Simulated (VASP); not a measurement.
## AlN: single point with PBE

AlN:

```
Al N
1.0
     3.10669    0.00000    0.00000
    -1.55335    2.69048    0.00000
     0.00000    0.00000    4.97859
Al N
2 2
Direct
  0.33333 0.66667 0.99670
  0.66667 0.33333 0.49670
  0.33333 0.66667 0.37830
  0.66667 0.33333 0.87830
```

```
Program             : VASP 6.6.1
Task                : single point
Functional          : PBE
Potentials or basis : VASP PAW PBE potentials, release 64 (Al, N)
Cutoff              : 600 eV
k mesh              : 12 × 12 × 8
Occupations         : gaussian, width 0.01 eV
Spin                : no spin polarisation
```

The pressure is 4.3 GPa and the largest force is 0.009 eV/Å. The band gap on the k mesh is 4.24 eV.

Forces on the atoms (eV/Å):
```
Al   0.000  0.000 -0.009
Al   0.000  0.000 -0.009
N    0.000  0.000  0.009
N    0.000  0.000  0.009
```

Stress tensor (GPa, compression positive):
```
4.33 0.00 0.00
0.00 4.33 0.00
0.00 0.00 4.17
```

Levels at points of the mesh, in eV from the valence-band top:
```tsv
k point	band 4	band 5	band 6	band 7	band 8	band 9	band 10	band 11	band 12	band 13
(0.00, 0.00, 0.00)	-0.86	-0.86	-0.21	-0.21	0.00	4.24	6.70	10.64	11.19	11.19
(0.50, 0.00, 0.00)	-4.17	-3.35	-2.09	-1.78	-0.69	5.81	5.84	8.22	10.31	10.94
(0.00, 0.00, 0.50)	-3.34	-0.54	-0.54	-0.54	-0.54	6.51	6.51	10.35	10.35	11.51
(0.50, 0.00, 0.50)	-5.61	-1.47	-1.47	-1.37	-1.37	5.32	5.32	9.28	9.28	11.86
```

Wall time 74 s on 1 thread of AMD EPYC (Zen 3), on a shared host, peak memory 0.19 GiB.

Caveat: the cell stands under pressure. A k mesh can miss the band edges.
